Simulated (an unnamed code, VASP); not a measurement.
## One calculation of TaS2, two programs

Contents of INCAR:

```
PREC = Accurate
ENCUT = 400
EDIFF = 1E-6
ISMEAR = 0
SIGMA = 0.04
LREAL = False
LASPH = True
NELM = 120
ALGO = Normal
ISIF = 2
LWAVE = False
LCHARG = False
LDIPOL = True
IDIPOL = 3
DIPOL = 0.5 0.5 0.627
NBANDS = 18
GGA_COMPAT = False
NELMDL = -8
```

Contents of KPOINTS:

```
Automatic mesh
0
Gamma
  12 12 1
```

Contents of POSCAR:

```
TaS2
1.0
    3.2604540225      0.0000000000      0.0000000000
   -1.6302270112      2.8236360114      0.0000000000
    0.0000000000      0.0000000000     24.4800000000
S Ta
2 1
Direct
    0.0000000000      0.0000000000      0.5633581786
    0.0000000000      0.0000000000      0.6904933303
    0.3333333333      0.6666666667      0.6267515014
```

Input for the unnamed code:

```yaml
crystal:
  lattice:
    - [3.2604540225, 0.0, 0.0]
    - [-1.6302270112, 2.8236360114, 0.0]
    - [0.0, 0.0, 24.48]
  atoms:
    - { symbol: S, position: [0.0, 0.0, 0.5633581786] }
    - { symbol: Ta, position: [0.3333333333, 0.6666666667, 0.6267515014] }
    - { symbol: S, position: [0.0, 0.0, 0.6904933303] }
basis:
  ecutwfc: 420
kpoints:
  mp_grid: { grid: [12, 12, 1] }
hamiltonian:
  xc: lda
  pseudopotentials: { kind: paw, paw: { folder: soft_1 } }
scf:
  occupations: { method: gaussian, width: 0.04 }
  n_extra_bands: 7
  max_iter: 160
output:
  forces: true
  eigenvalues: true
  write_density: true
  write_potential: true
  elf: true
  volumetric_format: npy
efield:
  axis: 3
  dipole_correction: true
```

Alike in both runs: task single point; functional LDA; k mesh 12 × 12 × 1; occupations gaussian, width 0.04 eV; no spin polarisation.

```csv
,VASP,unnamed code
version,VASP 6.6.1,unnamed code
potentials or method,"VASP PAW LDA potentials, release 64 (S, Ta_pv), cutoff 400 eV","scalar-relativistic, plane waves, PAW"
valence electrons in the cell,23,25
```

|  | VASP | unnamed code | unnamed code less VASP |
| --- | --- | --- | --- |
| gap on the k mesh at the Fermi level (eV) | none | none | - |
| rms of the force components (eV/Å) | 0.043 | 0.046 | +0.0036 |

LDA's correlation is that of Perdew and Zunger in VASP and of Perdew and Wang (1992) in the unnamed code. A gap of «none» marks a metal or a gap that the smearing closes. VASP's potentials hold 23 valence electrons a cell and the unnamed code's 25, so a difference there can come from the potentials and not from the codes. The unnamed code's warnings: xc potential rough in thin density.

Spin-orbit coupling is off throughout.

Cost of the runs:

- unnamed code: 5.7 s of wall time on 2 threads of an Intel Xeon Platinum 8375C (Ice Lake), started by `dft run input.yaml --threads 2 --pin off --max-ram 5120MiB --backend cpu --events-out ev --progress --plain --runs-dir out`.

Each time is that of a single run on a shared host, so it is rough. A time includes anything else that the run computed. The unnamed code was a development build. These times show the scale of the cost.
